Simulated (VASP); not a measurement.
# I (I4/mmm) in VASP: notebook

Aim: see how the results for I move with the level of theory and the settings. Levels: r2SCAN, PBE. Tasks: electric field gradients.

Program: VASP 6.6.1. These are calculated values, not measurements. Logs are shortened: lines on timing, memory, paths and dates and some standing lists are left out, and cuts for length are marked.

### 1 The cell of the first run

Symmetry: I4/mmm, No. 139, tetragonal system. The conventional cell has a = 3.235 Å, b = 3.235 Å, c = 8.530 Å, α = 90.00°, β = 90.00°, γ = 90.00°. I (site symmetry 4/mmm) has 4 I at 3.23 Å within 4.3 Å.

### 2 Electric field gradients, r2SCAN

Input file POSCAR:

```
I
1.0
   -1.6174560000      1.6174560000      4.2648080000
    1.6174560000     -1.6174560000      4.2648080000
    1.6174560000      1.6174560000     -4.2648080000
I
1
Direct
    0.0000000000      0.0000000000      0.0000000000
```

Input file INCAR.step1:

```
SYSTEM = I
  ALGO = Normal
  EDIFF = 1E-4
  ENCUT = 520
  GGA = PE
  ISMEAR = -1
  LASPH = .True.
  LCHARG = .False.
  LREAL = .False.
  LWAVE = .True.
  NBANDS = 10
  NELM = 60
  PREC = Accurate
  SIGMA = 0.08
```

Input file INCAR.step2:

```
SYSTEM = I
  ALGO = Normal
  EDIFF = 1E-8
  ENCUT = 520
  ISIF = 2
  ISMEAR = -1
  ISTART = 1
  LASPH = .True.
  LCHARG = .False.
  LEFG = .True.
  LMIXTAU = .True.
  LREAL = .False.
  LWAVE = .False.
  METAGGA = R2SCAN
  NBANDS = 10
  NELM = 60
  PREC = Accurate
  SIGMA = 0.08
```

Input file KPOINTS:

```
k-points
0
Gamma
  18 18 18
  0 0 0
```

Potentials or basis: VASP PAW PBE potentials, release 64 (I).

Started as:

```
$ cat potpaw_PBE.64/I/POTCAR > POTCAR
$ cp INCAR.step1 INCAR
$ mpirun -np 1 vasp_std > vasp.out
$ cp INCAR.step2 INCAR
$ mpirun -np 1 vasp_std > vasp.out
```

OUTCAR:

```text
SYSTEM = I
   EDIFF = 1E-8
   ENCUT = 520
   ISIF = 2
   ISMEAR = -1
   ISTART = 1
   LASPH = .True.
   LREAL = .False.
   METAGGA = R2SCAN
   NELM = 60
   PREC = Accurate

 ion  position               nearest neighbor table
   1  0.000  0.000  0.000-

  LATTYP: Found a body centered tetragonal cell.
 ALAT       =     3.2349120000
 C/A-ratio  =     2.6367381864

  Lattice vectors:

 A1 = (  -1.6174560000,   1.6174560000,   4.2648080000)
 A2 = (   1.6174560000,  -1.6174560000,   4.2648080000)
 A3 = (   1.6174560000,   1.6174560000,  -4.2648080000)

Analysis of symmetry for initial positions (statically):
=====================================================================
 Subroutine PRICEL returns:
 Original cell was already a primitive cell.

 Routine SETGRP: Setting up the symmetry group for a
 body centered tetragonal supercell.

 Subroutine GETGRP returns: Found 16 space group operations
 (whereof 16 operations were pure point group operations)
 out of a pool of 16 trial point group operations.

The static configuration has the point symmetry D_4h.

Analysis of symmetry for dynamics (positions and initial velocities):
=====================================================================
 Subroutine PRICEL returns:
 Original cell was already a primitive cell.

 Routine SETGRP: Setting up the symmetry group for a
 body centered tetragonal supercell.

 Subroutine GETGRP returns: Found 16 space group operations
 (whereof 16 operations were pure point group operations)
 out of a pool of 16 trial point group operations.

The dynamic configuration has the point symmetry D_4h.

 Subroutine INISYM returns: Found 16 space group operations
 (whereof 16 operations are pure point group operations),
 and found     1 'primitive' translations

----------------------------------------------------------------------------------------

                                     Primitive cell

  volume of cell :      44.6297

  direct lattice vectors                    reciprocal lattice vectors
    -1.617456000  1.617456000  4.264808000     0.000000000  0.309127420  0.117238572
     1.617456000 -1.617456000  4.264808000     0.309127420  0.000000000  0.117238572
     1.617456000  1.617456000 -4.264808000     0.309127420  0.309127420  0.000000000

  length of vectors
     4.839515999  4.839515999  4.839515999     0.330612529  0.330612529  0.437172190

  position of ions in fractional coordinates (direct lattice)
     0.000000000  0.000000000  0.000000000

  ion indices of the primitive-cell ions
   primitive index   ion index
                 1           1

----------------------------------------------------------------------------------------

 KPOINTS: k-points

Automatic generation of k-mesh.
 Grid dimensions read from file:
 generate k-points for:   18   18   18

 Generating k-lattice:

  Cartesian coordinates                     Fractional coordinates (reciprocal lattice)
     0.000000000  0.017173746  0.006513254     0.055555556 -0.000000000  0.000000000
     0.017173746  0.000000000  0.006513254    -0.000000000  0.055555556  0.000000000
     0.017173746  0.017173746  0.000000000     0.000000000  0.000000000  0.055555556

  Length of vectors
     0.018367363  0.018367363  0.024287344

  Shift w.r.t. Gamma in fractional coordinates (k-lattice)
     0.000000000  0.000000000  0.000000000

 Subroutine IBZKPT returns following result:
 ===========================================

 Found    480 irreducible k-points:

 Following reciprocal coordinates:
            Coordinates               Weight
  0.000000  0.000000  0.000000      1.000000
  0.055556 -0.000000  0.000000      8.000000
  0.111111 -0.000000  0.000000      8.000000
  0.166667  0.000000  0.000000      8.000000
  0.222222  0.000000  0.000000      8.000000
  0.277778 -0.000000  0.000000      8.000000
[... 16 lines left out ...]
 -0.277778  0.055556 -0.000000     16.000000
 -0.222222  0.055556  0.000000     16.000000
 [... further k-points ...]
   k-points           NKPTS =    480   k-points in BZ     NKDIM =    480   number of bands    NBANDS=     10
   number of dos      NEDOS =    301   number of ions     NIONS =      1
   total plane-waves  NPLWV =  46656
   dimension x,y,z NGX =    36 NGY =   36 NGZ =   36
   dimension x,y,z NGXF=    72 NGYF=   72 NGZF=   72
   ions per type =               1
   NGX,Y,Z   is equivalent  to a cutoff of  12.37, 12.37, 12.37 a.u.
   NGXF,Y,Z  is equivalent  to a cutoff of  24.73, 24.73, 24.73 a.u.
 SYSTEM =  I
   PREC   = accura    normal or accurate (medium, high low for compatibility)
   ISTART =      1    job   : 0-new  1-cont  2-samecut
   ICHARG =      0    charge: 1-file 2-atom 10-const
   ISPIN  =      1    spin polarized calculation?
   LNONCOLLINEAR =      F non collinear calculations
   LSORBIT =      F    spin-orbit coupling
   LASPH  =      T    aspherical Exc in radial PAW
   ENCUT  =  520.0 eV  38.22 Ry    6.18 a.u.   9.00  9.00  9.00*2*pi/ulx,y,z
   NELM   =     60;   NELMIN=  2; NELMDL=  0     # of ELM steps
   EDIFF  = 0.1E-07   stopping-criterion for ELM
   LREAL  =      F    real-space projection
   EDIFFG = 0.1E-06   stopping-criterion for IOM
   NSW    =      0    number of steps for IOM
   IBRION =     -1    ionic relax: 0-MD 1-quasi-New 2-CG
   NFREE  =      0    steps in history (QN), initial steepest desc. (CG)
   ISIF   =      2    stress and relaxation
   ISYM   =      2    0-nonsym 1-usesym 2-fastsym
   POTIM  = 0.5000    time-step for ionic-motion
   TEBEG  =    0.0;   TEEND  =   0.0 temperature during run
   PSTRESS=    0.0 pullay stress
   NELECT =       7.0000    total number of electrons
   NUPDOWN=      -1.0000    fix difference up-down
   EMIN   =  10.00;   EMAX   =-10.00  energy-range for DOS
   EFERMI =   0.00;   METHOD = LEGACY
   ISMEAR =    -1;   SIGMA  =   0.08  broadening in eV -4-tet -1-fermi 0-gaus
   EFERMI_NEDOS =   21; number of points for ismear=-14 and -15
   IALGO  =     38    algorithm
   IMIX   =      4    mixing-type and parameters
     AMIX     =   0.40;   BMIX     =  1.00
     AMIX_MAG =   1.60;   BMIX_MAG =  1.00
  volume/ion in A,a.u.               =      44.63       301.18
  Fermi-wavevector in a.u.,A,eV,Ry     =   0.882875  1.668392 10.605317  0.779469
  Thomas-Fermi vector in A             =   2.003566
   LORBIT       =      0    0 simple, 1 ext, 2 COOP (PROOUT), +10 PAW based schemes
   METAGGA = R2SCAN    functional components
   LHFCALC =     F    Hartree Fock is set to
   AEXX    =    0.0000 exact exchange contribution
   IVDW    =     0    specifies the selected vdW correction
   LEPSILON=     F    determine dielectric tensor
   LRPA    =     F    only Hartree local field effects (RPA)
 non-spin polarized calculation
  energy-cutoff  :      520.00
  volume of cell :       44.63
 maximum number of plane-waves:      1226
   NGX = 17   NGY = 17   NGZ = 17

 number of electron       6.9999999 magnetization

 Free energy of the ion-electron system (eV)
  ---------------------------------------------------
  ext. energy  EPLUGINS =         0.00000000
  ---------------------------------------------------
  free energy    TOTEN  =       -24.41112262 eV

  energy without entropy =      -24.39895865  energy(sigma->0) =      -24.40504063

 E-fermi :   2.3761     XC(G=0):  -8.1728

 val. band max:        2.3586303785   @ k =  -0.3333  -0.3889   0.2222
 cond. band min:       2.3762864638   @ k =  -0.2778  -0.3333   0.1667
 fundamental gap:      0.0176560852
 Fermi energy:         2.3761208333

 k-point     1 :       0.0000    0.0000    0.0000
  band No.  band energies     occupation
      1     -11.8483      2.00000
      2      -0.0280      2.00000
      3       3.3198      0.00002
      4       3.3198      0.00002
      5       7.0338      0.00000
      6      10.2013      0.00000
      7      11.1285      0.00000
      8      15.5807      0.00000
      9      15.5807      0.00000
     10      15.6652      0.00000

 k-point     2 :       0.0556   -0.0000    0.0000
  band No.  band energies     occupation
      1     -11.8149      2.00000
      2      -0.0157      2.00000
      3       2.9986      0.00084
      4       3.3448      0.00001
      5       7.1166      0.00000
      6      10.3903      0.00000
      7      11.3606      0.00000
      8      14.3746      0.00000
      9      15.6277      0.00000
     10      16.2225      0.00000

 k-point     3 :       0.1111   -0.0000    0.0000
  band No.  band energies     occupation
      1     -11.7163      2.00000
      2       0.0208      2.00000
      3       2.2048      1.78981
      4       3.4178      0.00000
      5       7.3453      0.00000
      6      10.6629      0.00000
      7      12.1849      0.00000
      8      13.1281      0.00000
      9      15.7674      0.00000
     10      16.4502      0.00000

 k-point     4 :       0.1667    0.0000    0.0000
  band No.  band energies     occupation
      1     -11.5576      2.00000
      2       0.0784      2.00000
      3       1.2101      2.00000
      4       3.5330      0.00000
      5       7.6894      0.00000
      6      10.8829      0.00000
      7      11.9737      0.00000
      8      13.5156      0.00000
      9      15.9951      0.00000
     10      16.7293      0.00000
[... 222 lines left out ...]
 k-point    22 :      -0.3333    0.0556   -0.0000
  band No.  band energies     occupation
      1     -10.8218      2.00000
      2      -1.6208      2.00000
      3       0.4823      2.00000
      4       3.7183      0.00000
      5       8.3778      0.00000
      6      10.2989      0.00000
      7      12.0791      0.00000
      8      14.7631      0.00000
      9      16.0324      0.00000
     10      17.3820      0.00000

 k-point    23 :      -0.2778    0.0556   -0.0000
  band No.  band energies     occupation
      1     -11.0775      2.00000
      2      -0.7761      2.00000
      3       0.3836      2.00000
      4       3.5476      0.00000
      5       8.3608      0.00000
      6      10.3141      0.00000
      7      11.7859      0.00000
      8      15.2924      0.00000
      9      15.6410      0.00000
     10      16.9110      0.00000

 k-point    24 :      -0.2222    0.0556    0.0000
  band No.  band energies     occupation
      1     -11.3213      2.00000
      2       0.1472      2.00000
      3       0.3266      2.00000
      4       3.3759      0.00001
      5       8.0034      0.00000
      6      10.9672      0.00000
      7      11.5203      0.00000
      8      14.9329      0.00000
      9      15.1567      0.00000
     10      16.7455      0.00000

 [... further k-points ...]

------------------------ aborting loop because EDIFF is reached ----------------------------------------

  FORCE on cell =-STRESS in cart. coord.  units (eV):
  Direction    XX          YY          ZZ          XY          YZ          ZX
  --------------------------------------------------------------------------------------
  -------------------------------------------------------------------------------------
  Total       -0.0637534     -0.0637534     -0.1593759      0.0000000      0.0000000      0.0000000
  in kB       -2.2887050     -2.2887050     -5.7214848      0.0000000      0.0000000      0.0000000
  external PRESSURE =      -3.4329649 kB  Pullay stress =       0.0000000 kB

 VOLUME and BASIS-vectors are now :
 -----------------------------------------------------------------------------
  energy-cutoff  :      520.00
  volume of cell :       44.63
      direct lattice vectors                 reciprocal lattice vectors
    -1.617456000  1.617456000  4.264808000     0.000000000  0.309127420  0.117238572
     1.617456000 -1.617456000  4.264808000     0.309127420  0.000000000  0.117238572
     1.617456000  1.617456000 -4.264808000     0.309127420  0.309127420  0.000000000

 POSITION                                       TOTAL-FORCE (eV/Angst)
 -----------------------------------------------------------------------------------
      0.00000      0.00000      0.00000         0.000000      0.000000     -0.000000
 -----------------------------------------------------------------------------------
    total drift:                               -0.000000      0.000000      0.000000

  FREE ENERGIE OF THE ION-ELECTRON SYSTEM (eV)
  ---------------------------------------------------
  free  energy   TOTEN  =       -24.4111226238 eV

  energy  without entropy=      -24.3989586460  energy(sigma->0) =      -24.40504063

 Electric field gradients (V/A^2)
---------------------------------------------------------------------
 ion       V_xx      V_yy      V_zz      V_xy      V_xz      V_yz
---------------------------------------------------------------------
   1     391.339   391.339  -782.678    -0.000    -0.000    -0.000
---------------------------------------------------------------------

 Electric field gradients after diagonalization (V/A^2)
 (convention: |V_zz| > |V_xx| > |V_yy|)
----------------------------------------------------------------------
 ion       V_xx      V_yy      V_zz     asymmetry (V_yy - V_xx)/ V_zz
----------------------------------------------------------------------
   1     391.339   391.339  -782.678       0.000
----------------------------------------------------------------------

           NMR quadrupolar parameters

 Cq : quadrupolar parameter    Cq=e*Q*V_zz/h
 eta: asymmetry parameters     (V_yy - V_xx)/ V_zz
 Q  : nuclear electric quadrupole moment in mb (millibarn)
----------------------------------------------------------------------
 ion       Cq(MHz)       eta       Q (mb)
----------------------------------------------------------------------
   1      -1.893       0.000       1.000
----------------------------------------------------------------------
```

Run time: 9 min. Hardware: 1 thread of Intel Xeon 6975P-C (Granite Rapids), shared host; peak memory 0.36 GiB.

Results:

```yaml
Free_energy: -24.4111 eV
Pressure: -0.3 GPa
Band_gap_on_the_k_mesh: zero (an odd number of electrons rules out a gap without spin polarisation)
Largest_electric_field_gradient_by_atom: I -782.7 V/Å²
```

Stress tensor (GPa, compression positive):
```
-0.23  0.00  0.00
 0.00 -0.23  0.00
 0.00  0.00 -0.57
```

Levels at points of the mesh, in eV from the Fermi level:
```csv
k point,band 1,band 2,band 3,band 4,band 5,band 6,band 7,band 8,band 9
"(0.00, 0.00, 0.00)",-14.22,-2.40,0.94,0.94,4.66,7.83,8.75,13.20,13.20
"(0.50, 0.00, 0.00)",-12.76,-5.28,-1.80,1.91,5.30,10.00,10.49,11.59,12.36
"(0.50, 0.50, 0.00)",-11.33,-4.13,-3.97,-0.61,4.46,6.98,9.79,10.92,11.78
"(0.50, 0.50, 0.50)",-14.10,-3.82,0.83,0.83,7.52,8.16,9.93,13.14,15.35
```

Electric field gradients, principal values (V/Å²):
| atom | least | middle | greatest (by size) |
| --- | --- | --- | --- |
| 1 I | 391.339 | 391.339 | -782.678 |

Caveat: without QUAD_EFG the Cq values of the log hold for a quadrupole moment of 1 mb, not for the nuclei; the PAW data sets were made with another functional, which shifts forces and pressure a little; spin-orbit coupling is left out, which moves the levels of the heavy elements; an odd number of electrons without spin polarisation forces a metal; a magnetic or distorted state may lie lower.

(Part 1 of 2 ends here.)
